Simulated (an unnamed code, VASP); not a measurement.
# Two plane-wave programs on MgO

```
CELL_PARAMETERS angstrom
4.16071 0.00000 0.00000
0.00000 -4.16071 0.00000
0.00000 0.00000 -4.16071
ATOMIC_POSITIONS crystal
Mg 0.98233 0.01767 0.02500
Mg 0.50000 0.50000 0.00000
Mg 0.50000 0.00000 0.50000
Mg 0.00000 0.50000 0.50000
O 0.50000 0.00000 0.00000
O 0.00000 0.50000 0.00000
O 0.00000 0.00000 0.50000
O 0.50000 0.50000 0.50000
```

Alike in both runs: task single point; functional LDA; k mesh 6 × 6 × 6; occupations gaussian, width 0.05 eV; no spin polarisation.

|  | VASP | unnamed code |
| --- | --- | --- |
| version | VASP 6.6.1 | unnamed code |
| potentials or method | VASP PAW LDA potentials, release 64 (Mg_sv, O) | scalar-relativistic, plane waves, PAW |
| plane-wave cutoff (eV) | 840 | 420 |
| valence electrons in the cell | 64 | 64 |

```tsv
	VASP	unnamed code	unnamed code less VASP
gap on the k mesh at the Fermi level (eV)	5.03	5.02	-0.006
least direct gap on the mesh (eV)	5.03	5.02	-0.006
pressure (GPa)	1.2	0.7	-0.48
traceless stress, the component that is largest in VASP (GPa)	0.34	0.34	-0.007
rms of the force components (eV/Å)	0.367	0.358	-0.0096
```

The unnamed code warns that its potentials were made for another functional, while VASP's fit it. LDA's correlation is that of Perdew and Zunger in VASP and of Perdew and Wang (1992) in the unnamed code. Atom by atom the forces differ by 0.011 eV/Å (rms over components).

Run times:

|  | VASP | unnamed code |
| --- | --- | --- |
| wall time | not given | 15 s |
| run on | 1 core | 2 threads |
| processor | AMD EPYC 7R43 (Zen 3) | Arm Neoverse N1 |
| launch command | `mpirun -np 1 vasp_std > vasp.out` | `dft run input.yaml --threads 2 --pin off --max-ram 4096MiB --backend cpu --events-out ev --progress --plain --runs-dir out` |

Each run was timed once on a shared host, so it is rough. A run may also have computed things that aren't shown. The unnamed code was a development build.
